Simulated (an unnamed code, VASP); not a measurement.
**One calculation of Be3CdSe4, two programs**

File INCAR:

```
SYSTEM = Be3CdSe4
PREC = Accurate ; ENCUT = 600
EDIFF = 1E-7 ; ISMEAR = 0
SIGMA = 0.15 ; LREAL = .FALSE.
LASPH = .TRUE. ; NELM = 60
ALGO = Normal ; ISIF = 3
LWAVE = .FALSE. ; LCHARG = .FALSE.
GGA = PE ; IBRION = 2
NSW = 36 ; EDIFFG = -0.08
```

File KPOINTS:

```
regular mesh
0
G
  3 3 1
  0 0 0
```

File POSCAR:

```
Be3CdSe4
1.0
    3.7700000000      0.0000000000      0.0000000000
    0.0000000000      3.7700000000      0.0000000000
    0.0000000000      0.0000000000     10.6600000000
Be Cd Se
3 1 4
Direct
    0.5000000000      0.5000000000      0.2600000000
    0.5000000000      0.5000000000      0.7400000000
    0.0000000000      0.0000000000      0.5000000000
    0.0000000000      0.0000000000      0.0000000000
    0.5000000000      0.0000000000      0.3800000000
    0.0000000000      0.5000000000      0.6200000000
    0.5000000000      0.0000000000      0.8600000000
    0.0000000000      0.5000000000      0.1400000000
```

Input for the unnamed code:

```yaml
crystal:
  lattice:
    - [3.77, 0.0, 0.0]
    - [0.0, 3.77, 0.0]
    - [0.0, 0.0, 10.66]
  atoms:
    - { symbol: Be, position: [0.5, 0.5, 0.26] }
    - { symbol: Be, position: [0.5, 0.5, 0.74] }
    - { symbol: Be, position: [0.0, 0.0, 0.5] }
    - { symbol: Cd, position: [0.0, 0.0, 0.0] }
    - { symbol: Se, position: [0.5, 0.0, 0.38] }
    - { symbol: Se, position: [0.0, 0.5, 0.62] }
    - { symbol: Se, position: [0.5, 0.0, 0.86] }
    - { symbol: Se, position: [0.0, 0.5, 0.14] }
basis:
  ecutwfc: 420
kpoints:
  mp_grid: { grid: [3, 3, 1] }
hamiltonian:
  xc: pbe
scf:
  occupations: { method: gaussian, width: 0.15 }
  lower_state_search: "off"
output:
  forces: true
  stress: true
  eigenvalues: true
relax:
  adjacent_minimum: "off"
  f_tol: 0.08
  max_steps: 16
  cell: { stress_tol: 0.8 }
```

Alike in both runs: task relaxation of cell and atoms; functional PBE; k mesh 3 × 3 × 1; occupations gaussian, width 0.15 eV; no spin polarisation.

|  | VASP | unnamed code |
| --- | --- | --- |
| version | VASP 6.6.1 | unnamed code |
| potentials or method | VASP PAW PBE potentials, release 64 (Be, Cd, Se) | scalar-relativistic, plane waves, PAW |
| plane-wave cutoff (eV) | 600 | 420 |
| valence electrons in the cell | 42 | 90 |

```csv
,VASP,unnamed code,unnamed code less VASP
"gap on the k mesh at the Fermi level, each at its own relaxed structure (eV)",2.20,2.20,+0.004
relaxed volume (Å³/atom),20.07,20.07,-0.003
relaxed length of the cell vector where the two differ most in proportion (Å),10.917,10.929,+0.0115
```

VASP's potentials hold 42 valence electrons a cell and the unnamed code's 90, so a difference there can come from the potentials and not from the codes.

The k mesh is coarse, so the values compare programs but aren't converged.

Run times:

- unnamed code: 11 s of wall time on 1 thread of an Intel Xeon 6975P-C (Granite Rapids), started by `dft run input.yaml --threads 1 --pin off --max-ram 2560MiB --backend cpu --events-out ev --progress --plain --runs-dir out`.

Each run was timed once on a host shared with other jobs, which can slow it. The unnamed code's time covers its whole relaxation, of 5 steps. The unnamed code was a development build. These times show the scale of the cost.
